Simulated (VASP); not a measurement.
# AlB2N3 (P6_3/mmc) in VASP: relaxation of cell and atoms with PBE

Aim: the relaxation of cell and atoms of AlB2N3 with PBE.

All numbers are computed with VASP 6.6.1; they aren't measurements. Logs are shortened: lines on timing, memory, paths and dates and some standing lists are left out, and cuts for length are marked.

### 1 The cell of the first run

It takes space group P6_3/mmc (No. 194, hexagonal). Conventional cell: a = 2.591 Å, b = 2.591 Å, c = 21.297 Å, α = 90.00°, β = 90.00°, γ = 120.00°. Al (site symmetry -6m2) has 3 N at 1.50 Å within 2.0 Å. Within 2.0 Å of B (site symmetry 3m) lie 3 N at 1.50 Å. N (site symmetry -6m2) has 3 Al at 1.50 Å within 2.0 Å. N (site symmetry 3m) has 3 B at 1.50 Å within 2.0 Å.

### 2 Relaxation of cell and atoms, PBE

File INCAR:

```
PREC = Accurate ; ENCUT = 1330
EDIFF = 1E-7 ; ISMEAR = 0
SIGMA = 0.1 ; LREAL = F
LASPH = T ; NELM = 120
ALGO = Normal ; ISIF = 3
LWAVE = F ; LCHARG = F
GGA = PE ; IBRION = 2
NSW = 90 ; EDIFFG = -0.04
GGA_COMPAT = F ; NELMIN = 4
```

File KPOINTS:

```
regular mesh
0
Gamma
  6 6 1
```

File POSCAR:

```
AlB2N3
1.0
    2.5910515900      0.0000000000      0.0000000000
   -1.2955258000      2.2439165000      0.0000000000
    0.0000000000      0.0000000000     21.2967081200
Al B N
2 4 6
Direct
    0.0000000000      0.0000000000      0.2500000000
    0.0000000000      0.0000000000      0.7500000000
    0.0000000000      0.0000000000      0.9166666700
    0.0000000000      0.0000000000      0.5833333300
    0.0000000000      0.0000000000      0.0833333300
    0.0000000000      0.0000000000      0.4166666700
    0.6666666700      0.3333333300      0.7500000000
    0.6666666700      0.3333333300      0.0833333300
    0.6666666700      0.3333333300      0.4166666700
    0.3333333300      0.6666666700      0.9166666700
    0.3333333300      0.6666666700      0.2500000000
    0.3333333300      0.6666666700      0.5833333300
```

Potentials or basis: VASP PAW PBE potentials, release 64 (Al, B_h, N_h).

Command:

```bash
> cat potpaw_PBE.64/Al/POTCAR potpaw_PBE.64/B_h/POTCAR potpaw_PBE.64/N_h/POTCAR > POTCAR
> mpirun -np 1 vasp_std > vasp.out
```

OUTCAR:

```text
PREC = Accurate
   ENCUT = 1330
   EDIFF = 1E-7
   ISMEAR = 0
   LREAL = F
   LASPH = T
   NELM = 120
   ISIF = 3
   GGA = PE
   IBRION = 2
   NSW = 90
   EDIFFG = -0.04
   NELMIN = 4

 ion  position               nearest neighbor table
   1  0.000  0.000  0.250-  11 1.50  11 1.50  11 1.50
   2  0.000  0.000  0.750-   7 1.50   7 1.50   7 1.50
   3  0.000  0.000  0.917-
   4  0.000  0.000  0.583-
   5  0.000  0.000  0.083-
   6  0.000  0.000  0.417-
   7  0.667  0.333  0.750-   2 1.50   2 1.50   2 1.50
   8  0.667  0.333  0.083-
   9  0.667  0.333  0.417-
  10  0.333  0.667  0.917-
  11  0.333  0.667  0.250-   1 1.50   1 1.50   1 1.50
  12  0.333  0.667  0.583-

  LATTYP: Found a hexagonal cell.
 ALAT       =     2.5910515900
 C/A-ratio  =     8.2193300211

  Lattice vectors:

 A1 = (   2.5910515900,   0.0000000000,   0.0000000000)
 A2 = (  -1.2955258000,   2.2439165000,   0.0000000000)
 A3 = (   0.0000000000,   0.0000000000,  21.2967081200)

Analysis of symmetry for initial positions (statically):
=====================================================================
 Subroutine PRICEL returns:
 Original cell was already a primitive cell.

 Routine SETGRP: Setting up the symmetry group for a
 hexagonal supercell.

 Subroutine GETGRP returns: Found 24 space group operations
 (whereof 12 operations were pure point group operations)
 out of a pool of 24 trial point group operations.

The static configuration has the point symmetry D_3d.
 The point group associated with its full space group is D_6h.

Analysis of symmetry for dynamics (positions and initial velocities):
=====================================================================
 Subroutine PRICEL returns:
 Original cell was already a primitive cell.

 Routine SETGRP: Setting up the symmetry group for a
 hexagonal supercell.

 Subroutine GETGRP returns: Found 24 space group operations
 (whereof 12 operations were pure point group operations)
 out of a pool of 24 trial point group operations.

The dynamic configuration has the point symmetry D_3d.
 The point group associated with its full space group is D_6h.

 Subroutine INISYM returns: Found 24 space group operations
 (whereof 12 operations are pure point group operations),
 and found     1 'primitive' translations

----------------------------------------------------------------------------------------

[... 108 lines left out ...]
   EFERMI =   0.00;   METHOD = LEGACY
   ISMEAR =     0;   SIGMA  =   0.10  broadening in eV -4-tet -1-fermi 0-gaus
   EFERMI_NEDOS =   21; number of points for ismear=-14 and -15
   IALGO  =     38    algorithm
   IMIX   =      4    mixing-type and parameters
     AMIX     =   0.40;   BMIX     =  1.00
     AMIX_MAG =   1.60;   BMIX_MAG =  1.00
  volume/ion in A,a.u.               =      10.32        69.63
  Fermi-wavevector in a.u.,A,eV,Ry     =   1.193686  2.255740 19.386761  1.424887
  Thomas-Fermi vector in A             =   2.329695
   LORBIT       =      0    0 simple, 1 ext, 2 COOP (PROOUT), +10 PAW based schemes
   GGA     = PE    functional components
   LHFCALC =     F    Hartree Fock is set to
   AEXX    =    0.0000 exact exchange contribution
   IVDW    =     0    specifies the selected vdW correction
   LEPSILON=     F    determine dielectric tensor
   LRPA    =     F    only Hartree local field effects (RPA)
 conjugate gradient relaxation of ions
 non-spin polarized calculation
 Gauss-broadening in eV      SIGMA  =   0.10
  energy-cutoff  :     1330.00
  volume of cell :      123.82
 maximum number of plane-waves:     13729
 NGX is ok and might be reduce to    32

--------------------------------------- Ionic step        1  -------------------------------------------

 number of electron      48.0000000 magnetization

 Free energy of the ion-electron system (eV)
  ---------------------------------------------------
  ext. energy  EPLUGINS =         0.00000000
  ---------------------------------------------------
  free energy    TOTEN  =       -86.75806763 eV

  energy without entropy =      -86.75806763  energy(sigma->0) =      -86.75806763

------------------------ aborting loop because EDIFF is reached ----------------------------------------

  FORCE on cell =-STRESS in cart. coord.  units (eV):
  Direction    XX          YY          ZZ          XY          YZ          ZX
  --------------------------------------------------------------------------------------
  -------------------------------------------------------------------------------------
  Total       53.7112706     53.7112706      1.2225086     -0.0000001     -0.0000000      0.0000000
  in kB      694.9935555    694.9935558     15.8185718     -0.0000015     -0.0000000      0.0000000
  external PRESSURE =     468.6018944 kB  Pullay stress =       0.0000000 kB
[... 119 lines left out ...]
  FREE ENERGIE OF THE ION-ELECTRON SYSTEM (eV)
  ---------------------------------------------------
  free  energy   TOTEN  =       -90.1046360866 eV

  energy  without entropy=      -90.1046360866  energy(sigma->0) =      -90.10463609

 E-fermi :   2.9994     XC(G=0):  -9.0588

 val. band max:        2.4880056777   @ k =   0.3333   0.3333   0.0000
 cond. band min:       5.1877015169   @ k =   0.3333   0.3333   0.0000
 fundamental gap:      2.6996958392
 Fermi energy:         2.9993685507

 k-point     1 :       0.0000    0.0000    0.0000
  band No.  band energies     occupation
      1     -14.3081      2.00000
      2     -14.3073      2.00000
      3     -14.2422      2.00000
      4     -14.2413      2.00000
      5     -12.1212      2.00000
      6     -12.1211      2.00000
[... 227 lines left out ...]
     30      10.4959      0.00000
     31      11.5732      0.00000

[... ionic steps 4 to 8 ...]

--------------------------------------- Ionic step        9  -------------------------------------------

 number of electron      48.0000000 magnetization

------------------------ aborting loop because EDIFF is reached ----------------------------------------
[... 87 lines left out ...]
--------------------------------------- Ionic step       11  -------------------------------------------

 number of electron      47.9999999 magnetization

 Free energy of the ion-electron system (eV)
  ---------------------------------------------------
  ext. energy  EPLUGINS =         0.00000000
  ---------------------------------------------------
  free energy    TOTEN  =       -90.22297483 eV

  energy without entropy =      -90.22297483  energy(sigma->0) =      -90.22297483

 E-fermi :   2.4718     XC(G=0):  -8.6317

 val. band max:        1.9805741484   @ k =   0.3333   0.3333   0.0000
 cond. band min:       4.8110087453   @ k =   0.3333   0.3333   0.0000
 fundamental gap:      2.8304345968
 Fermi energy:         2.4717601439

 k-point     1 :       0.0000    0.0000    0.0000
  band No.  band energies     occupation
      1     -14.8180      2.00000
      2     -14.8177      2.00000
      3     -14.7807      2.00000
      4     -14.7804      2.00000
      5     -12.6351      2.00000
      6     -12.6351      2.00000
[... 266 lines left out ...]
  FREE ENERGIE OF THE ION-ELECTRON SYSTEM (eV)
  ---------------------------------------------------
  free  energy   TOTEN  =       -90.2229748258 eV

  energy  without entropy=      -90.2229748258  energy(sigma->0) =      -90.22297483

 reached required accuracy - stopping structural energy minimisation
```

OSZICAR:

```text
N       E                     dE             d eps       ncg     rms          rms(c)
DAV:   1     0.446880395749E+03    0.44688E+03   -0.39356E+04   434   0.294E+03
DAV:   2    -0.430959533155E+02   -0.48998E+03   -0.46300E+03   578   0.393E+02
DAV:   3    -0.105849905538E+03   -0.62754E+02   -0.62186E+02   564   0.145E+02
[... 131 lines left out ...]
DAV:   7    -0.902229747573E+02   -0.57623E-05   -0.34376E-05   556   0.336E-02    0.674E-03
DAV:   8    -0.902229758769E+02   -0.11196E-05   -0.68762E-06   572   0.156E-02    0.278E-03
DAV:   9    -0.902229751588E+02    0.71814E-06   -0.24547E-06   540   0.926E-03    0.159E-03
DAV:  10    -0.902229749240E+02    0.23486E-06   -0.11423E-06   548   0.537E-03    0.948E-04
DAV:  11    -0.902229748258E+02    0.98160E-07   -0.16532E-07   428   0.208E-03
  11 F= -.90222975E+02 E0= -.90222975E+02  d E =-.157838E-01
```

CONTCAR:

```text
AlB2N3
   1.00000000000000
     2.7696924039342412   -0.0000000003974410   -0.0000000000000000
    -1.3848462076560413    2.3986239833308920    0.0000000000000000
     0.0000000000000000    0.0000000000000000   23.9148024197051754
  Al              B               N
     2     4     6
Direct
     0.0000000000000000    0.0000000000000000    0.2500000000000000
     0.0000000000000000    0.0000000000000000    0.7500000000000000
     0.0000000000000000    0.0000000000000000    0.9171083437491301
     0.0000000000000000    0.0000000000000000    0.5828916562508699
     0.0000000000000000    0.0000000000000000    0.0828916562508700
     0.0000000000000000    0.0000000000000000    0.4171083437491300
     0.6666666699999979    0.3333333300000021    0.7500000000000000
     0.6666666699999979    0.3333333300000021    0.0828669029329728
     0.6666666699999979    0.3333333300000021    0.4171330970670273
     0.3333333300000021    0.6666666699999979    0.9171330970670273
     0.3333333300000021    0.6666666699999979    0.2500000000000000
     0.3333333300000021    0.6666666699999979    0.5828669029329727

  0.00000000E+00  0.00000000E+00  0.00000000E+00
  0.00000000E+00  0.00000000E+00  0.00000000E+00
  0.00000000E+00  0.00000000E+00  0.00000000E+00
  0.00000000E+00  0.00000000E+00  0.00000000E+00
  0.00000000E+00  0.00000000E+00  0.00000000E+00
  0.00000000E+00  0.00000000E+00  0.00000000E+00
  0.00000000E+00  0.00000000E+00  0.00000000E+00
  0.00000000E+00  0.00000000E+00  0.00000000E+00
  0.00000000E+00  0.00000000E+00  0.00000000E+00
  0.00000000E+00  0.00000000E+00  0.00000000E+00
  0.00000000E+00  0.00000000E+00  0.00000000E+00
  0.00000000E+00  0.00000000E+00  0.00000000E+00
```

Wall time 11 min (1 thread of Intel Xeon 6975P-C (Granite Rapids), shared host); peak memory 0.68 GiB.

What came out:

```
Free energy                           : -90.2230 eV
Relaxed volume                        : 13.24 Å³/atom
Relaxed cell                          : a = 2.770 Å, b = 2.770 Å, c = 23.915 Å, α = 90.00°, β = 90.00°, γ = 120.00°
Space group after relaxing (to 0.1 Å) : P6_3/mmc (No. 194)
Energy gained by relaxing             : 288.7 meV/atom
Ionic steps                           : 11
Pressure after relaxing               : 0.1 GPa
Band gap on the k mesh                : 2.83 eV
```

Forces on the atoms (eV/Å):
```
Al   0.000  0.000  0.000
Al   0.000  0.000  0.000
B    0.000  0.000  0.002
B    0.000  0.000 -0.002
B    0.000  0.000 -0.002
B    0.000  0.000  0.002
N    0.000  0.000  0.000
N    0.000  0.000  0.000
N    0.000  0.000  0.000
N    0.000  0.000  0.000
N    0.000  0.000  0.000
N    0.000  0.000  0.000
```

Stress tensor (GPa, compression positive):
```
0.00 0.00 0.00
0.00 0.00 0.00
0.00 0.00 0.27
```

The path:
```tsv
step	energy change (eV)	largest force (eV/Å)	pressure (GPa)	volume (Å³)
1	0.0000	0.0233	46.86	123.82
2	5.5105	0.0090	-34.78	183.97
3	-3.3466	0.0186	-3.31	143.90
4	-3.3845	0.0190	-0.24	142.10
5	-3.3859	0.0191	0.49	141.68
6	-3.3918	0.0101	0.46	142.33
7	-3.4073	0.0433	0.38	144.29
8	-3.4297	0.1124	0.26	148.19
9	-3.4491	0.2601	0.11	156.01
10	-3.4558	0.1874	0.10	156.83
11	-3.4649	0.0022	0.09	158.88
```

Final structure:
```cif
data_structure
_symmetry_space_group_name_H-M 'P 1'
_symmetry_Int_Tables_number 1
_cell_length_a 2.7697
_cell_length_b 2.7697
_cell_length_c 23.9148
_cell_angle_alpha 90.000
_cell_angle_beta 90.000
_cell_angle_gamma 120.000
_cell_volume 158.88
loop_
_atom_site_label
_atom_site_type_symbol
_atom_site_fract_x
_atom_site_fract_y
_atom_site_fract_z
_atom_site_occupancy
Al1 Al 0.00000 0.00000 0.25000 1
Al2 Al 0.00000 0.00000 0.75000 1
B1 B 0.00000 0.00000 0.91711 1
B2 B 0.00000 0.00000 0.58289 1
B3 B 0.00000 0.00000 0.08289 1
B4 B 0.00000 0.00000 0.41711 1
N1 N 0.66667 0.33333 0.75000 1
N2 N 0.66667 0.33333 0.08287 1
N3 N 0.66667 0.33333 0.41713 1
N4 N 0.33333 0.66667 0.91713 1
N5 N 0.33333 0.66667 0.25000 1
N6 N 0.33333 0.66667 0.58287 1
```

Levels at points of the mesh, in eV from the valence-band top:
| k point | band 20 | band 21 | band 22 | band 23 | band 24 | band 25 | band 26 | band 27 | band 28 | band 29 |
| --- | --- | --- | --- | --- | --- | --- | --- | --- | --- | --- |
| (0.00, 0.00, 0.00) | -2.36 | -0.13 | -0.13 | -0.13 | -0.13 | 3.18 | 3.71 | 4.01 | 5.28 | 5.37 |
| (0.50, 0.00, 0.00) | -1.43 | -0.79 | -0.79 | -0.41 | -0.41 | 3.15 | 3.18 | 3.47 | 3.48 | 5.87 |

Caveat: the k points lie up to 0.44 Å⁻¹ apart in the final cell; the volume moved by over 15 % at a fixed basis, so the end points are rough. A k mesh can miss the band edges.
